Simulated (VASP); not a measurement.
A run of VASP 6.6.1 is set up as follows.

The input INCAR:

```
SYSTEM = Re
  PREC = Accurate
  ENCUT = 600
  EDIFF = 1E-6
  ISMEAR = -1
  SIGMA = 0.05
  LREAL = .False.
  LASPH = .True.
  NELM = 120
  ALGO = Normal
  ISIF = 2
  LWAVE = .False.
  LCHARG = .True.
  GGA = PS
  LELF = .True.
  LVHAR = .True.
  NBANDS = 22
  GGA_COMPAT = .False.
```

KPOINTS

```
regular mesh
0
Gamma
  5 5 5
  0 0 0
```

The input POSCAR:

```
Re
1.0
    3.8813246305      0.0000000000      0.0000000000
    0.0000000000      3.8813246305      0.0000000000
    0.0000000000      0.0000000000      3.8813246305
Re
4
Direct
    0.0000000000      0.0000000000      0.0000000000
    0.0000000000      0.5000000000      0.5000000000
    0.5000000000      0.0000000000      0.5000000000
    0.5000000000      0.5000000000      0.0000000000
```

Potentials or basis: VASP PAW PBE potentials, release 64 (Re).

Run with:

```sh
$ cat potpaw_PBE.64/Re/POTCAR > POTCAR
$ mpirun -np 1 vasp_std > vasp.out
```

(1) Estimate the pressure.

(2) Predict the band gap on the k mesh.

Answers

(1) 0.1 GPa.

(2) zero (bands 14 and 15 overlap by 3.72 eV).

Caveat: the PAW data sets were made with another functional, which shifts forces and pressure a little; spin-orbit coupling is left out, which moves the levels of the heavy elements.

The PBEsol single point behind this (4 atoms in its input) took 20 s of wall time on one MPI rank of Intel Xeon 8481C. The host was shared, so the time is rough.
